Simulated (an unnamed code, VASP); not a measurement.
**One calculation of K, two programs**

File INCAR:

```
SYSTEM = K
PREC = Accurate ; ENCUT = 520
EDIFF = 1E-7 ; ISMEAR = 0
SIGMA = 0.01 ; LREAL = .FALSE.
LASPH = .TRUE. ; NELM = 80
ALGO = Normal ; ISIF = 2
LWAVE = .FALSE. ; LCHARG = .TRUE.
LELF = .TRUE. ; LVHAR = .TRUE.
NBANDS = 10
```

KPOINTS

```
Automatic mesh
0
G
  9 9 9
  0 0 0
```

POSCAR

```
K
1.0
   -2.5241928768      2.5241928768      2.5241928768
    2.5241928768     -2.5241928768      2.5241928768
    2.5241928768      2.5241928768     -2.5241928768
K
1
Direct
    0.0000000000      0.0000000000      0.0000000000
```

Input for the unnamed code:

```yaml
crystal:
  lattice:
    - [-2.5241928768, 2.5241928768, 2.5241928768]
    - [2.5241928768, -2.5241928768, 2.5241928768]
    - [2.5241928768, 2.5241928768, -2.5241928768]
  atoms:
    - { symbol: K, position: [0.0, 0.0, 0.0] }
hamiltonian:
  xc: lda
  pseudopotentials:
    kind: paw
    paw:
      K: "pseudopotentials/K.paw"
basis:
  ecutwfc: 420
  fft_grid_basis: typed
kpoints:
  mp_grid: { grid: [9, 9, 9], shift: [0, 0, 0] }
magnetization:
  spin_polarized: false
scf:
  occupations: { method: gaussian, width: 0.01 }
  lower_state_search: "off"
output:
  stress: true
```

Alike in both runs: task single point; functional LDA; k mesh 9 × 9 × 9; occupations gaussian, width 0.01 eV; no spin polarisation.

|  | VASP | unnamed code |
| --- | --- | --- |
| version | VASP 6.6.1 | unnamed code |
| potentials or method | VASP PAW LDA potentials, release 64 (K_sv), cutoff 520 eV | plane waves (420 eV) with PAW, scalar-relativistic |
| valence electrons in the cell | 9 | 9 |

```csv
,VASP,unnamed code,unnamed code less VASP
pressure (GPa),0.0,0.0,+0.02
```

LDA's correlation is that of Perdew and Zunger in VASP and of Perdew and Wang (1992) in the unnamed code.

How long it took:

|  | unnamed code | VASP |
| --- | --- | --- |
| wall time | 0.48 s | not given |
| run on | 2 threads | 1 core |
| processor | Arm Neoverse V2 | Intel Xeon 8259CL |
| launch command | `dft run input.yaml --threads 2 --pin off --max-ram 5120MiB --backend cpu --events-out ev --progress --plain --runs-dir out` | `mpirun -np 1 vasp_std > vasp.out` |

Each run was timed once on a shared host, so it is rough. A time includes anything else that the run computed. The unnamed code was a development build.
